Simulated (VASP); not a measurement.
Wanted: the native input for a VASP 6.6.1 run.

```
Task                   : single point
Functional             : PBE
Potentials or basis    : VASP PAW PBE potentials, release 64 (Si, W_sv, O_h)
Cutoff                 : 1000 eV
k mesh                 : 1 × 1 × 1
Occupations            : fermi-dirac, width 0.01 eV
Spin                   : no spin polarisation
Dipole correction      : no
Further INCAR settings : LREAL = Auto; ALGO = Normal; EDIFF = 1e-06; NBANDS = 87
```

The structure of Si7WO16 (a cell with a defect) lies in POSCAR:

```
Si7WO16
1.0
    0.0000000000      5.0813926894      7.0944098913
    5.0813926894      0.0000000000      7.0944098913
    5.0813926894      5.0813926894      0.0000000000
Si W O
7 1 16
Direct
    0.2690812932      0.2547661132      0.4412536074
    0.7305353314      0.7468456860      0.9646046167
    0.0459684871      0.6891495970      0.1317015696
    0.5892273255      0.1494427744      0.6312895124
    0.4103291999      0.8519605125      0.3693032764
    0.9536179264      0.3124157576      0.8667219930
   -0.0002277402      0.0006708118      0.3065840094
    0.4996029212      0.5003861973      0.7821906631
    0.1519546710      0.2136432744      0.6793706911
    0.5583765473      0.7394732736      0.1690794561
    0.4975863007      0.2777222365      0.8115876754
    0.9888410190      0.8430031752      0.2575249101
    0.4404286845      0.2628325531      0.4670806953
    0.8465683635      0.7887397322      1.0452112769
    0.1976102251      0.8787900790      0.4089147192
    0.7770153294      0.3377964976      0.8027323273
    0.0114618160      0.1576792630      0.0887190928
    0.5020615507      0.7226334655      0.5858381409
    0.3735173464      0.0722642370      0.3226882321
    0.8869740721      0.5313204658      0.8798588648
    0.2214447479      0.6645110000      0.9155312119
    0.8016731069      0.1230102372      0.4845517028
    0.1137558046      0.4693860528      0.2959013127
    0.6273819431      0.9282996562      0.7668734333
```

The input as run:

INCAR

```
SYSTEM = Si7WO16
  PREC = Accurate
  ENCUT = 1000
  EDIFF = 1E-6
  ISMEAR = -1
  SIGMA = 0.01
  LREAL = Auto
  LASPH = .TRUE.
  NELM = 120
  ALGO = Normal
  ISIF = 2
  LWAVE = .FALSE.
  LCHARG = .FALSE.
  GGA = PE
  NBANDS = 87
  GGA_COMPAT = .FALSE.
```

KPOINTS

```
Automatic mesh
0
G
  1 1 1
  0 0 0
```

Potentials or basis: VASP PAW PBE potentials, release 64 (Si, W_sv, O_h).

The run is started by

```bash
$ cat potpaw_PBE.64/Si/POTCAR potpaw_PBE.64/W_sv/POTCAR potpaw_PBE.64/O_h/POTCAR > POTCAR
$ mpirun -np 1 vasp_gam > vasp.out
```

It gave:

| Item | Value |
| --- | --- |
| Pressure | 1.6 GPa |
| Largest force | 0.167 eV/Å |

Caveat: the k points lie up to 0.98 Å⁻¹ apart, too coarse for converged energies, forces and pressures.

Wall time 4.1 min on 1 thread of Intel(R) Xeon(R) Platinum 8259CL CPU @ 2.50GHz (Skylake/Cascade Lake), with other jobs on the host, peak memory 1.1 GiB.
